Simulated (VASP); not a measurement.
# Ge5W (P4/mmm) in VASP: further runs

Runs on Ge5W. Level: PBE. Tasks: single point, relaxation of cell and atoms.

Program: VASP 6.6.1. These are calculated values, not measurements. Logs are shortened: lines on timing, memory, paths and dates and some standing lists are left out, and cuts for length are marked.

**1. The cell of the first run**

The structure is tetragonal, space group P4/mmm (No. 123). The conventional cell has a = 4.582 Å, b = 4.582 Å, c = 5.623 Å, α = 90.00°, β = 90.00°, γ = 90.00°. Within 4.3 Å of Ge (site symmetry 4/mmm) lie 16 Ge at 3.16 to 4.21 Å and 8 W at 4.29 Å. Within 2.3 Å of Ge (site symmetry m2m) lie 3 Ge at 1.69 to 2.04 Å. Within 3.2 Å of W (site symmetry 4/mmm) lie 8 Ge at 2.44 Å.

The cell was generated, and may not be a known phase.

**2. Single point, PBE**

Input file INCAR:

```
PREC     = Accurate       # precision mode
ENCUT    = 520            # plane-wave cutoff, eV
EDIFF    = 1E-7           # SCF threshold, eV
ISMEAR   = 0              # smearing method
SIGMA    = 0.1            # smearing width, eV
LREAL    = F              # projectors in reciprocal space
LASPH    = T              # aspherical terms in the spheres
NELM     = 80             # most SCF steps
ALGO     = Normal         # electronic algorithm
ISIF     = 2              # what is computed and relaxed
LWAVE    = F              # write WAVECAR
LCHARG   = F              # write CHGCAR
GGA      = PE             # functional
NBANDS   = 51             # bands
```

Input file KPOINTS:

```
regular mesh
0
Gamma
  4 4 4
```

Input file POSCAR:

```
Ge5W
1.0
    4.5822478600      0.0000000000      0.0000000000
    0.0000000000      4.5822478600      0.0000000000
    0.0000000000      0.0000000000      5.6230075900
Ge W
5 1
Direct
    0.0000000000      0.0000000000      0.0000000000
    0.3152050100      0.0000000000      0.5000000000
    0.6847949900      0.0000000000      0.5000000000
    0.0000000000      0.3152050100      0.5000000000
    0.0000000000      0.6847949900      0.5000000000
    0.5000000000      0.5000000000      0.5000000000
```

Potentials or basis: VASP PAW PBE potentials, release 64 (Ge_d, W_sv).

Started as:

```console
cat potpaw_PBE.64/Ge_d/POTCAR potpaw_PBE.64/W_sv/POTCAR > POTCAR
mpirun -np 1 vasp_std > vasp.out
```

OUTCAR:

```text
PREC = Accurate
   ENCUT = 520
   EDIFF = 1E-7
   ISMEAR = 0
   LREAL = F
   LASPH = T
   NELM = 80
   ISIF = 2
   GGA = PE

 ion  position               nearest neighbor table
   1  0.000  0.000  0.000-
   2  0.315  0.000  0.500-   3 1.69   4 2.04   5 2.04   6 2.44   6 2.44   3 2.89
   3  0.685  0.000  0.500-   2 1.69   4 2.04   5 2.04   6 2.44   6 2.44   2 2.89
   4  0.000  0.315  0.500-   5 1.69   3 2.04   2 2.04   6 2.44   6 2.44   5 2.89
   5  0.000  0.685  0.500-   4 1.69   3 2.04   2 2.04   6 2.44   6 2.44   4 2.89
   6  0.500  0.500  0.500-   2 2.44   3 2.44   4 2.44   5 2.44   2 2.44   3 2.44   4 2.44   5 2.44

  LATTYP: Found a simple tetragonal cell.
 ALAT       =     4.5822478600
 C/A-ratio  =     1.2271286412

  Lattice vectors:

 A1 = (   4.5822478600,   0.0000000000,   0.0000000000)
 A2 = (   0.0000000000,   4.5822478600,   0.0000000000)
 A3 = (   0.0000000000,   0.0000000000,   5.6230075900)

Analysis of symmetry for initial positions (statically):
=====================================================================
 Subroutine PRICEL returns:
 Original cell was already a primitive cell.

 Routine SETGRP: Setting up the symmetry group for a
 simple tetragonal supercell.

 Subroutine GETGRP returns: Found 16 space group operations
 (whereof 16 operations were pure point group operations)
 out of a pool of 16 trial point group operations.

The static configuration has the point symmetry D_4h.

Analysis of symmetry for dynamics (positions and initial velocities):
=====================================================================
 Subroutine PRICEL returns:
 Original cell was already a primitive cell.

 Routine SETGRP: Setting up the symmetry group for a
 simple tetragonal supercell.

 Subroutine GETGRP returns: Found 16 space group operations
 (whereof 16 operations were pure point group operations)
 out of a pool of 16 trial point group operations.

The dynamic configuration has the point symmetry D_4h.

 Subroutine INISYM returns: Found 16 space group operations
 (whereof 16 operations are pure point group operations),
 and found     1 'primitive' translations

----------------------------------------------------------------------------------------

                                     Primitive cell
[... 91 lines left out ...]
   NELM   =     80;   NELMIN=  2; NELMDL= -5     # of ELM steps
   EDIFF  = 0.1E-06   stopping-criterion for ELM
   LREAL  =      F    real-space projection
   EDIFFG = 0.1E-05   stopping-criterion for IOM
   NSW    =      0    number of steps for IOM
   IBRION =     -1    ionic relax: 0-MD 1-quasi-New 2-CG
   NFREE  =      0    steps in history (QN), initial steepest desc. (CG)
   ISIF   =      2    stress and relaxation
   ISYM   =      2    0-nonsym 1-usesym 2-fastsym
   POTIM  = 0.5000    time-step for ionic-motion
   TEBEG  =    0.0;   TEEND  =   0.0 temperature during run
   PSTRESS=    0.0 pullay stress
   NELECT =      84.0000    total number of electrons
   NUPDOWN=      -1.0000    fix difference up-down
   EMIN   =  10.00;   EMAX   =-10.00  energy-range for DOS
   EFERMI =   0.00;   METHOD = LEGACY
   ISMEAR =     0;   SIGMA  =   0.10  broadening in eV -4-tet -1-fermi 0-gaus
   EFERMI_NEDOS =   21; number of points for ismear=-14 and -15
   IALGO  =     38    algorithm
   IMIX   =      4    mixing-type and parameters
     AMIX     =   0.40;   BMIX     =  1.00
     AMIX_MAG =   1.60;   BMIX_MAG =  1.00
  volume/ion in A,a.u.               =      19.68       132.79
  Fermi-wavevector in a.u.,A,eV,Ry     =   1.461479  2.761795 29.060977  2.135922
  Thomas-Fermi vector in A             =   2.577806
   LORBIT       =      0    0 simple, 1 ext, 2 COOP (PROOUT), +10 PAW based schemes
   GGA     = PE    functional components
   LHFCALC =     F    Hartree Fock is set to
   AEXX    =    0.0000 exact exchange contribution
   IVDW    =     0    specifies the selected vdW correction
   LEPSILON=     F    determine dielectric tensor
   LRPA    =     F    only Hartree local field effects (RPA)
 non-spin polarized calculation
 Gauss-broadening in eV      SIGMA  =   0.10
  energy-cutoff  :      520.00
  volume of cell :      118.07
 maximum number of plane-waves:      3201
 NGX is ok and might be reduce to    36

 number of electron      83.9999939 magnetization

 Free energy of the ion-electron system (eV)
  ---------------------------------------------------
  ext. energy  EPLUGINS =         0.00000000
  ---------------------------------------------------
  free energy    TOTEN  =        -6.72692665 eV

  energy without entropy =       -6.70739846  energy(sigma->0) =       -6.71716255

 E-fermi :   6.6626     XC(G=0): -10.4972

 val. band max:        6.6612007436   @ k =   0.5000   0.2500   0.0000
 cond. band min:       6.6645255310   @ k =   0.2500   0.0000   0.0000
 fundamental gap:      0.0033247874
 Fermi energy:         6.6626215650

 k-point     1 :       0.0000    0.0000    0.0000
  band No.  band energies     occupation
      1     -67.2088      2.00000
      2     -31.9734      2.00000
      3     -31.9734      2.00000
      4     -31.1913      2.00000
      5     -21.9775      2.00000
      6     -21.3038      2.00000
[... 961 lines left out ...]
     50      12.5066      0.00000
     51      12.5066      0.00000

------------------------ aborting loop because EDIFF is reached ----------------------------------------

  FORCE on cell =-STRESS in cart. coord.  units (eV):
  Direction    XX          YY          ZZ          XY          YZ          ZX
  --------------------------------------------------------------------------------------
  -------------------------------------------------------------------------------------
  Total      101.5526881    101.5526881     -1.7300059      0.0000000     -0.0000000      0.0000000
  in kB     1378.0855606   1378.0855606    -23.4764449      0.0000000     -0.0000000      0.0000000
  external PRESSURE =     910.8982254 kB  Pullay stress =       0.0000000 kB

 VOLUME and BASIS-vectors are now :
 -----------------------------------------------------------------------------
  energy-cutoff  :      520.00
  volume of cell :      118.07
      direct lattice vectors                 reciprocal lattice vectors
     4.582247860  0.000000000  0.000000000     0.218233503  0.000000000  0.000000000
     0.000000000  4.582247860  0.000000000     0.000000000  0.218233503  0.000000000
     0.000000000  0.000000000  5.623007590     0.000000000  0.000000000  0.177840770

 POSITION                                       TOTAL-FORCE (eV/Angst)
 -----------------------------------------------------------------------------------
      0.00000      0.00000      0.00000        -0.000000      0.000000      0.000000
      1.44435      0.00000      2.81150       -20.359857      0.000000      0.000000
      3.13790      0.00000      2.81150        20.359857      0.000000      0.000000
      0.00000      1.44435      2.81150        -0.000000    -20.359857      0.000000
      0.00000      3.13790      2.81150        -0.000000     20.359857     -0.000000
      2.29112      2.29112      2.81150        -0.000000      0.000000      0.000000
 -----------------------------------------------------------------------------------
    total drift:                                0.000000      0.000000      0.000000

  FREE ENERGIE OF THE ION-ELECTRON SYSTEM (eV)
  ---------------------------------------------------
  free  energy   TOTEN  =        -6.7269266512 eV

  energy  without entropy=       -6.7073984552  energy(sigma->0) =       -6.71716255
```

Wall time 71 s (1 thread of AMD EPYC 9R45 (Zen 5), shared host); peak memory 0.23 GiB.

Results:

```
Free energy            : -6.7269 eV
Pressure               : 91.1 GPa
Largest force          : 20.360 eV/Å
Band gap on the k mesh : zero (bands 42 and 43 overlap by 1.14 eV)
```

Forces on the atoms (eV/Å):
```
Ge    0.000   0.000   0.000
Ge  -20.360   0.000   0.000
Ge   20.360   0.000   0.000
Ge    0.000 -20.360   0.000
Ge    0.000  20.360   0.000
W     0.000   0.000   0.000
```

Levels at points of the mesh, in eV from the Fermi level:
```tsv
k point	band 38	band 39	band 40	band 41	band 42	band 43	band 44	band 45	band 46	band 47
(0.00, 0.00, 0.00)	-1.80	-1.80	-0.80	-0.60	0.49	0.49	1.51	1.51	1.77	1.90
(0.50, 0.00, 0.00)	-3.87	-1.99	-1.22	-0.74	0.05	0.46	1.17	1.42	1.68	2.72
(0.50, 0.50, 0.00)	-4.33	-2.41	-2.41	-1.98	-0.65	-0.57	-0.57	2.16	2.16	2.39
(0.00, 0.00, 0.50)	-2.27	-2.27	-1.13	-1.09	0.57	0.57	1.01	1.19	1.19	2.00
(0.50, 0.00, 0.50)	-4.32	-1.29	-0.67	-0.37	0.08	0.59	0.67	1.12	1.13	2.74
(0.50, 0.50, 0.50)	-2.30	-2.30	-2.15	-1.09	-0.11	0.26	0.26	0.49	1.04	3.07
```

Caveat: the stress differs along the axes, from -2 to 138 GPa; spin-orbit coupling is left out, which moves the levels of the heavy elements; forces of over 1 eV/Å act on the atoms, so gaps and moduli don't describe the material at rest.

**3. Single point, PBE**

This run uses another cell than the first one, of 22.17 Å³/atom.

Input file INCAR:

```
SYSTEM = Ge5W
PREC = Accurate
ENCUT = 520
EDIFF = 1E-7
ISMEAR = 0
SIGMA = 0.1
LREAL = .FALSE.
LASPH = .TRUE.
NELM = 100
ALGO = Normal
ISIF = 2
LWAVE = .FALSE.
LCHARG = .FALSE.
GGA = PE
NBANDS = 51
```

Input file KPOINTS:

```
Automatic mesh
0
G
  4 4 4
  0 0 0
```

Input file POSCAR:

```
Ge5W
1.0
    6.2073492978      0.0000000000      0.0000000000
    0.0000000000      6.2073492978      0.0000000000
    0.0000000000      0.0000000000      3.4522153141
Ge W
5 1
Direct
    0.0000000000      0.0000000000      0.0000000000
    0.3117873954      0.0000000000      0.5000000000
    0.6882126046      0.0000000000      0.5000000000
    0.0000000000      0.3117873954      0.5000000000
    0.0000000000      0.6882126046      0.5000000000
    0.5000000000      0.5000000000      0.5000000000
```

Potentials or basis: VASP PAW PBE potentials, release 64 (Ge_d, W_sv).

Started as:

```console
cat potpaw_PBE.64/Ge_d/POTCAR potpaw_PBE.64/W_sv/POTCAR > POTCAR
mpirun -np 1 vasp_std > vasp.out
```

It took 90 s on 1 thread of AMD EPYC 9R45 (Zen 5), shared host; peak memory 0.26 GiB.

It converged, with:

```yaml
Free_energy: -27.4666 eV
Pressure: 0.0 GPa
Largest_force: 0.013 eV/Å
Band_gap_on_the_k_mesh: zero (bands 42 and 43 overlap by 1.29 eV)
```

Forces on the atoms (eV/Å):
```
Ge   0.000  0.000  0.000
Ge   0.013  0.000  0.000
Ge  -0.013  0.000  0.000
Ge   0.000  0.013  0.000
Ge   0.000 -0.013  0.000
W    0.000  0.000  0.000
```

Levels at points of the mesh, in eV from the Fermi level:
```tsv
k point	band 39	band 40	band 41	band 42	band 43	band 44	band 45	band 46
(0.00, 0.00, 0.00)	-1.40	-0.03	0.02	0.80	0.81	0.81	1.40	2.62
(0.50, 0.00, 0.00)	-1.30	-0.70	0.20	0.84	0.87	1.14	1.70	2.41
(0.50, 0.50, 0.00)	-1.57	-0.99	0.39	0.54	0.54	1.61	1.61	2.09
(0.00, 0.00, 0.50)	-2.12	-1.48	-0.65	-0.65	0.01	0.01	0.33	0.35
(0.50, 0.00, 0.50)	-2.14	-1.48	-1.18	-0.87	-0.16	-0.06	0.48	1.75
(0.50, 0.50, 0.50)	-2.18	-1.16	-1.09	-0.45	-0.45	0.87	1.11	1.66
```

Caveat: the k points lie up to 0.46 Å⁻¹ apart, too coarse for converged energies and pressures of a metal; spin-orbit coupling is left out, which moves the levels of the heavy elements.

(Continued in part 2 of 2.)

The gap in the log of VASP goes by the Fermi energy; the results here count the filled bands.